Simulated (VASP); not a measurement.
# Ti3H in VASP: relaxation of the atoms with PBE

Aim: the relaxation of the atoms of Ti3H with PBE.

All numbers are computed with VASP 6.6.1; they aren't measurements. Logs are shortened: lines on timing, memory, paths and dates and some standing lists are left out, and cuts for length are marked.

## 1. The cell of the first run

The cell holds a slab with vacuum, 4 atoms: a = 2.819 Å, b = 2.819 Å, c = 19.826 Å, α = 90.00°, β = 90.00°, γ = 109.47°.

## 2. Relaxation of the atoms, PBE

INCAR reads:

```
PREC = Accurate ; ENCUT = 520
EDIFF = 1E-6 ; ISMEAR = 0
SIGMA = 0.1 ; LREAL = F
LASPH = T ; NELM = 60
ALGO = Normal ; ISIF = 2
LWAVE = F ; LCHARG = F
LDIPOL = T ; IDIPOL = 3
DIPOL = 0.5 0.5 0.355 ; GGA = PE
IBRION = 2 ; NSW = 36
EDIFFG = -0.025
```

KPOINTS reads:

```
regular mesh
0
Gamma
  10 10 1
```

POSCAR reads:

```
Ti3H
1.0
    2.8192036097      0.0000000000      0.0000000000
   -0.9397345366      2.6579706533      0.0000000000
    0.0000000000      0.0000000000     19.8263799740
Ti H
3 1
Selective dynamics
Direct
    0.5000000000      0.5000000000      0.2017514042  F F F
    0.0000000000      0.0000000000      0.3111715134  F F F
    0.5000000000      0.5000000000      0.4199647129  F F F
    0.8333333333      0.8333333333      0.4890605554  F F T
```

Potentials or basis: VASP PAW PBE potentials, release 64 (Ti_sv, H).

Run with:

```sh
$ cat potpaw_PBE.64/Ti_sv/POTCAR potpaw_PBE.64/H/POTCAR > POTCAR
$ mpirun -np 1 vasp_std > vasp.out
```

OUTCAR:

```text
PREC = Accurate
   ENCUT = 520
   EDIFF = 1E-6
   ISMEAR = 0
   LREAL = F
   LASPH = T
   NELM = 60
   ISIF = 2
   GGA = PE
   IBRION = 2
   NSW = 36
   EDIFFG = -0.025

 ion  position               nearest neighbor table
   1  0.500  0.500  0.202-   2 2.71   2 2.71
   2  0.000  0.000  0.311-   3 2.70   3 2.70   1 2.71   1 2.71
   3  0.500  0.500  0.420-   4 1.75   2 2.70   2 2.70
   4  0.833  0.833  0.489-   3 1.75

  LATTYP: Found a base centered orthorhombic cell.
 ALAT       =     3.2553359259
 B/A-ratio  =     1.4142135624
 C/A-ratio  =     6.0904252050

  Lattice vectors:

 A1 = (   2.8192036097,   0.0000000000,   0.0000000000)
 A2 = (  -0.9397345366,   2.6579706533,   0.0000000000)
 A3 = (   0.0000000000,   0.0000000000,  19.8263799740)

Analysis of symmetry for initial positions (statically):
=====================================================================
 Subroutine PRICEL returns:
 Original cell was already a primitive cell.

 Routine SETGRP: Setting up the symmetry group for a
 base centered orthorhombic supercell.

 Subroutine GETGRP returns: Found  2 space group operations
 (whereof  2 operations were pure point group operations)
 out of a pool of  8 trial point group operations.

The static configuration has the point symmetry C_1h.

Analysis of symmetry for dynamics (positions and initial velocities):
=====================================================================
 Subroutine PRICEL returns:
 Original cell was already a primitive cell.

 Routine SETGRP: Setting up the symmetry group for a
 base centered orthorhombic supercell.

 Subroutine GETGRP returns: Found  2 space group operations
 (whereof  2 operations were pure point group operations)
 out of a pool of  8 trial point group operations.

The dynamic configuration has the point symmetry C_1h.

Analysis of constrained symmetry for selective dynamics:
=====================================================================
 Subroutine PRICEL returns:
 Original cell was already a primitive cell.

 Routine SETGRP: Setting up the symmetry group for a
 base centered orthorhombic supercell.

 Subroutine GETGRP returns: Found  2 space group operations
 (whereof  2 operations were pure point group operations)
 out of a pool of  8 trial point group operations.

The constrained configuration has the point symmetry C_1h.

 Subroutine INISYM returns: Found  2 space group operations
 (whereof  2 operations are pure point group operations),
 and found     1 'primitive' translations

----------------------------------------------------------------------------------------

                                     Primitive cell

  volume of cell :     148.5662

  direct lattice vectors                    reciprocal lattice vectors
     2.819203610  0.000000000  0.000000000     0.354710102  0.125408959  0.000000000
    -0.939734537  2.657970653  0.000000000     0.000000000  0.376226878  0.000000000
     0.000000000  0.000000000 19.826379974     0.000000000  0.000000000  0.050437851

  length of vectors
     2.819203610  2.819203610 19.826379974     0.376226878  0.376226878  0.050437851

  position of ions in fractional coordinates (direct lattice)
     0.500000000  0.500000000  0.201751404
     0.000000000  0.000000000  0.311171513
     0.500000000  0.500000000  0.419964713
     0.833333333  0.833333333  0.489060555

  ion indices of the primitive-cell ions
   primitive index   ion index
                 1           1
                 2           2
                 3           3
                 4           4

----------------------------------------------------------------------------------------
[... 84 lines left out ...]
   EFERMI =   0.00;   METHOD = LEGACY
   ISMEAR =     0;   SIGMA  =   0.10  broadening in eV -4-tet -1-fermi 0-gaus
   EFERMI_NEDOS =   21; number of points for ismear=-14 and -15
   IALGO  =     38    algorithm
   IMIX   =      4    mixing-type and parameters
     AMIX     =   0.40;   BMIX     =  1.00
     AMIX_MAG =   1.60;   BMIX_MAG =  1.00
  volume/ion in A,a.u.               =      37.14       250.64
  Fermi-wavevector in a.u.,A,eV,Ry     =   1.029996  1.946410 14.434299  1.060891
  Thomas-Fermi vector in A             =   2.164071
   LORBIT       =      0    0 simple, 1 ext, 2 COOP (PROOUT), +10 PAW based schemes
   GGA     = PE    functional components
   LHFCALC =     F    Hartree Fock is set to
   AEXX    =    0.0000 exact exchange contribution
   IVDW    =     0    specifies the selected vdW correction
   LEPSILON=     F    determine dielectric tensor
   LRPA    =     F    only Hartree local field effects (RPA)
 conjugate gradient relaxation of ions
 non-spin polarized calculation
 Gauss-broadening in eV      SIGMA  =   0.10
  energy-cutoff  :      520.00
  volume of cell :      148.57
 maximum number of plane-waves:      4027
 NGX is ok and might be reduce to    24

 dipolmoment           0.000000      0.000000     -0.169032 electrons x Angstroem

--------------------------------------- Ionic step        1  -------------------------------------------

 number of electron      36.9999993 magnetization

 Free energy of the ion-electron system (eV)
  ---------------------------------------------------
  ext. energy  EPLUGINS =         0.00000000
  ---------------------------------------------------
  free energy    TOTEN  =       -25.26082715 eV

  energy without entropy =      -25.21728368  energy(sigma->0) =      -25.23905541

------------------------ aborting loop because EDIFF is reached ----------------------------------------

  FORCE on cell =-STRESS in cart. coord.  units (eV):
  Direction    XX          YY          ZZ          XY          YZ          ZX
  --------------------------------------------------------------------------------------
  -------------------------------------------------------------------------------------
  Total       -1.0037001     -0.4115011      0.8390134      0.8374958      1.2565130      0.8884884
  in kB      -10.8241673     -4.4377368      9.0481419      9.0317766     13.5505684      9.5816938
  external PRESSURE =      -2.0712541 kB  Pullay stress =       0.0000000 kB

 VOLUME and BASIS-vectors are now :
 -----------------------------------------------------------------------------
  energy-cutoff  :      520.00
  volume of cell :      148.57
      direct lattice vectors                 reciprocal lattice vectors
     2.819203610  0.000000000  0.000000000     0.354710102  0.125408959  0.000000000
    -0.939734537  2.657970653  0.000000000     0.000000000  0.376226878  0.000000000
     0.000000000  0.000000000 19.826379974     0.000000000  0.000000000  0.050437851

 POSITION                                       TOTAL-FORCE (eV/Angst)
 -----------------------------------------------------------------------------------
      0.93973      1.32899      4.00000        -0.026126     -0.036948     -0.069799
      0.00000      0.00000      6.16940         0.113509      0.160525     -0.243396
      0.93973      1.32899      8.32638        -0.832258     -1.176990      0.283582
      1.56622      2.21498      9.69630         0.744875      1.053412      0.029614
 -----------------------------------------------------------------------------------
    total drift:                                0.000041      0.000058      0.000140

  FREE ENERGIE OF THE ION-ELECTRON SYSTEM (eV)
  ---------------------------------------------------
  free  energy   TOTEN  =       -25.2608271535 eV

  energy  without entropy=      -25.2172836752  energy(sigma->0) =      -25.23905541

--------------------------------------- Ionic step        2  -------------------------------------------

 number of electron      36.9999993 magnetization

 dipolmoment           0.000000      0.000000      0.032454 electrons x Angstroem

 Free energy of the ion-electron system (eV)
  ---------------------------------------------------
  ext. energy  EPLUGINS =         0.00000000
  ---------------------------------------------------
  free energy    TOTEN  =       -25.26086341 eV

  energy without entropy =      -25.21730807  energy(sigma->0) =      -25.23908574

 E-fermi :   0.0007     XC(G=0):  -5.1003

 val. band max:       -0.0018321316   @ k =   0.1000   0.0000   0.0000
 cond. band min:       0.0061904321   @ k =   0.2000   0.0000   0.0000
 fundamental gap:      0.0080225637
 Fermi energy:         0.0006700154

 k-point     1 :       0.0000    0.0000    0.0000
  band No.  band energies     occupation
      1     -56.6897      2.00000
      2     -56.6371      2.00000
      3     -56.2686      2.00000
      4     -33.1414      2.00000
      5     -32.9688      2.00000
      6     -32.7027      2.00000
[... 589 lines left out ...]
     21       0.7657      0.00000
     22       0.9390      0.00000

 [... further k-points ...]

------------------------ aborting loop because EDIFF is reached ----------------------------------------

 vacuum level on the upper side and lower side of the slab       (xc-potential included)         0.167        -0.641

  FORCE on cell =-STRESS in cart. coord.  units (eV):
  Direction    XX          YY          ZZ          XY          YZ          ZX
  --------------------------------------------------------------------------------------
  -------------------------------------------------------------------------------------
  Total       -1.0041694     -0.4139513      0.8286385      0.8346943      1.2509359      0.8845448
  in kB      -10.8292280     -4.4641607      8.9362566      9.0015646     13.4904234      9.5391652
  external PRESSURE =      -2.1190440 kB  Pullay stress =       0.0000000 kB

 VOLUME and BASIS-vectors are now :
 -----------------------------------------------------------------------------
  energy-cutoff  :      520.00
  volume of cell :      148.57
      direct lattice vectors                 reciprocal lattice vectors
     2.819203610  0.000000000  0.000000000     0.354710102  0.125408959  0.000000000
    -0.939734537  2.657970653  0.000000000     0.000000000  0.376226878  0.000000000
     0.000000000  0.000000000 19.826379974     0.000000000  0.000000000  0.050437851

 POSITION                                       TOTAL-FORCE (eV/Angst)
 -----------------------------------------------------------------------------------
      0.93973      1.32899      4.00000        -0.026007     -0.036779     -0.070428
      0.00000      0.00000      6.16940         0.113496      0.160508     -0.243458
      0.93973      1.32899      8.32638        -0.828698     -1.171956      0.293384
      1.56622      2.21498      9.69773         0.741209      1.048228      0.020503
 -----------------------------------------------------------------------------------
    total drift:                               -0.000248     -0.000351      0.000129

  FREE ENERGIE OF THE ION-ELECTRON SYSTEM (eV)
  ---------------------------------------------------
  free  energy   TOTEN  =       -25.2608634057 eV

  energy  without entropy=      -25.2173080672  energy(sigma->0) =      -25.23908574

 reached required accuracy - stopping structural energy minimisation

 vacuum level on the upper side and lower side of the slab         4.872         4.042
```

It took 4.1 min on 1 thread of Intel Xeon Platinum 8259CL at 2.50GHz (Skylake/Cascade Lake), shared host; peak memory 0.33 GiB.

Results:

```
Free energy               : -25.2609 eV
Energy gained by relaxing : 0.0 meV/atom
Ionic steps               : 2
Band gap on the k mesh    : zero (an odd number of electrons rules out a gap without spin polarisation)
```

Final structure:
```
Ti H
1.0
     2.81920    0.00000    0.00000
    -0.93973    2.65797    0.00000
     0.00000    0.00000   19.82638
Ti H
3 1
Direct
  0.50000 0.50000 0.20175
  0.00000 0.00000 0.31117
  0.50000 0.50000 0.41996
  0.83333 0.83333 0.48913
```

Levels at points of the mesh, in eV from the Fermi level:
```csv
k point,band 16,band 17,band 18,band 19,band 20,band 21,band 22
"(0.00, 0.00, 0.00)",-1.89,-0.42,-0.01,0.06,0.91,1.05,1.08
"(0.50, 0.00, 0.00)",-1.55,-0.37,-0.32,-0.09,0.17,1.03,2.09
"(0.50, 0.50, 0.00)",-1.86,-0.86,-0.55,0.19,1.16,1.45,2.14
```
